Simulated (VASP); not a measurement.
Input of a VASP 6.6.1 run:

Contents of POSCAR:

```
Hg
1.0
    5.4666964300      0.0000000000      0.0000000000
   -2.7333482200      4.7342979900      0.0000000000
    0.0000000000      0.0000000000      3.1852178100
Hg
3
Direct
    0.3333333300      0.6666666700      0.5000000000
    0.6666666700      0.3333333300      0.5000000000
    0.0000000000      0.0000000000      0.0000000000
```

Contents of INCAR.step1:

```
PREC = Accurate
ENCUT = 600
ISMEAR = -1
SIGMA = 0.1
LREAL = F
LASPH = T
NELM = 100
GGA = PE
ALGO = Normal
EDIFF = 1E-4
LWAVE = T
LCHARG = F
```

Contents of INCAR.step2:

```
PREC = Accurate
ENCUT = 600
EDIFF = 1E-6
ISMEAR = -1
SIGMA = 0.1
LREAL = F
LASPH = T
NELM = 100
ALGO = Normal
ISIF = 3
LWAVE = F
LCHARG = F
METAGGA = R2SCAN
LMIXTAU = T
IBRION = 2
NSW = 60
EDIFFG = -0.01
ISTART = 1
```

KPOINTS

```
Automatic mesh
0
Gamma
  4 4 6
```

Potentials or basis: VASP PAW PBE potentials, release 64 (Hg).

Command:

```bash
$ cat potpaw_PBE.64/Hg/POTCAR > POTCAR
$ cp INCAR.step1 INCAR
$ mpirun -np 1 vasp_std > vasp.out
$ cp INCAR.step2 INCAR
$ mpirun -np 1 vasp_std > vasp.out
```

Q: Estimate the space group after relaxing (to 0.1 Å).

A: P6/mmm (No. 191).

Q: Estimate the relaxed volume.

A: 27.37 Å³/atom.

Q: Predict the band gap on the k mesh.

A: Zero (bands 18 and 19 overlap by 3.03 eV).

The path:
```tsv
step	energy change (eV)	largest force (eV/Å)	pressure (GPa)	volume (Å³)
1	0.0000	0.0000	-0.06	82.44
2	-0.0030	0.0000	-0.04	82.32
3	-0.0071	0.0000	0.06	81.95
4	-0.0071	0.0000	0.00	82.12
```

Caveat: the PAW data sets were made with another functional, which shifts forces and pressure a little; spin-orbit coupling is left out, which moves the levels of the heavy elements.

Run time: the r2SCAN cell relaxation behind this (3 atoms in its input) took 6.1 min (wall time) on one MPI rank of Intel Xeon 8481C. The host was shared with other jobs.
